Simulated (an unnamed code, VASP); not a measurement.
**Two plane-wave programs on Si3Te**

File INCAR:

```
ALGO     = Normal         # electronic algorithm
EDIFF    = 1E-7           # SCF threshold, eV
EDIFFG   = -0.04          # ionic threshold
ENCUT    = 600            # plane-wave cutoff, eV
GGA      = PE             # functional
IBRION   = 2              # ionic algorithm
ISIF     = 3              # what is computed and relaxed
ISMEAR   = 0              # smearing method
LASPH    = T              # aspherical terms in the spheres
LCHARG   = F              # write CHGCAR
LREAL    = F              # projectors in reciprocal space
LWAVE    = F              # write WAVECAR
NELM     = 60             # most SCF steps
NSW      = 90             # ionic steps
PREC     = Accurate       # precision mode
SIGMA    = 0.1            # smearing width, eV
```

Contents of KPOINTS:

```
k-points
0
Gamma
  3 3 4
```

POSCAR

```
Si3Te
1.0
    6.2773681600      0.0000000000      0.0000000000
   -3.1386840800      5.4363602900      0.0000000000
    0.0000000000      0.0000000000      5.0671538900
Si Te
6 2
Direct
    0.8329999900      0.6659999800      0.2500000000
    0.1670000100      0.8329999900      0.7500000000
    0.3340000200      0.1670000100      0.2500000000
    0.1670000100      0.3340000200      0.7500000000
    0.8329999900      0.1670000100      0.2500000000
    0.6659999800      0.8329999900      0.7500000000
    0.3333333300      0.6666666700      0.2500000000
    0.6666666700      0.3333333300      0.7500000000
```

Input for the unnamed code:

```yaml
crystal:
  lattice:
    - [6.27736816, 0.0, 0.0]
    - [-3.13868408, 5.43636029, 0.0]
    - [0.0, 0.0, 5.06715389]
  atoms:
    - { symbol: Si, position: [0.83299999, 0.66599998, 0.25] }
    - { symbol: Si, position: [0.16700001, 0.83299999, 0.75] }
    - { symbol: Si, position: [0.33400002, 0.16700001, 0.25] }
    - { symbol: Si, position: [0.16700001, 0.33400002, 0.75] }
    - { symbol: Si, position: [0.83299999, 0.16700001, 0.25] }
    - { symbol: Si, position: [0.66599998, 0.83299999, 0.75] }
    - { symbol: Te, position: [0.33333333, 0.66666667, 0.25] }
    - { symbol: Te, position: [0.66666667, 0.33333333, 0.75] }
basis:
  ecutwfc: 420
kpoints:
  mp_grid: { grid: [3, 3, 4] }
hamiltonian:
  xc: pbe
scf:
  occupations: { method: gaussian, width: 0.1 }
  lower_state_search: "off"
output:
  forces: true
  stress: true
  eigenvalues: true
relax:
  adjacent_minimum: "off"
  f_tol: 0.04
  max_steps: 70
  cell: { stress_tol: 0.4 }
```

Change from the starting cell: species swapped into the Ti3Ga type (P6_3/mmc, No. 194).

Alike in both runs: task relaxation of cell and atoms; functional PBE; k mesh 3 × 3 × 4; occupations gaussian, width 0.1 eV; no spin polarisation.

|  | VASP | unnamed code |
| --- | --- | --- |
| version | VASP 6.6.1 | unnamed code |
| potentials or method | VASP PAW PBE potentials, release 64 (Si, Te) | scalar-relativistic, plane waves, PAW |
| plane-wave cutoff (eV) | 600 | 420 |
| valence electrons in the cell | 36 | 56 |

The unnamed code gave:

* gap on the k mesh at the Fermi level, each at its own relaxed structure (eV): none
* relaxed volume (Å³/atom): 19.33
* relaxed length of the cell vector where the two differ most in proportion (Å): 4.316

Q: What did VASP give for the same quantities?

A: gap on the k mesh at the Fermi level, each at its own relaxed structure (eV): none; relaxed volume (Å³/atom): 19.32; relaxed length of the cell vector where the two differ most in proportion (Å): 4.315.

A gap of «none» marks a metal or a gap that the smearing closes. VASP's potentials hold 36 valence electrons a cell and the unnamed code's 56, so a difference there can come from the potentials and not from the codes.

The k mesh is coarse, so the values compare programs but aren't converged. Neither program's run includes spin-orbit coupling.

Run times:

|  | unnamed code | VASP |
| --- | --- | --- |
| wall time | 29 s | not given |
| run on | 1 thread | 1 core |
| processor | Arm Neoverse V2 | Intel Xeon 8259CL |
| launch command | `dft run input.yaml --threads 1 --pin off --max-ram 2560MiB --backend cpu --events-out ev --progress --plain --runs-dir out` | `mpirun -np 1 vasp_std > vasp.out` |

Each time is that of a single run on a host shared with other jobs, which can slow it. The unnamed code's time covers its whole relaxation, of 9 steps. The unnamed code was a development build. These times show the scale of the cost.
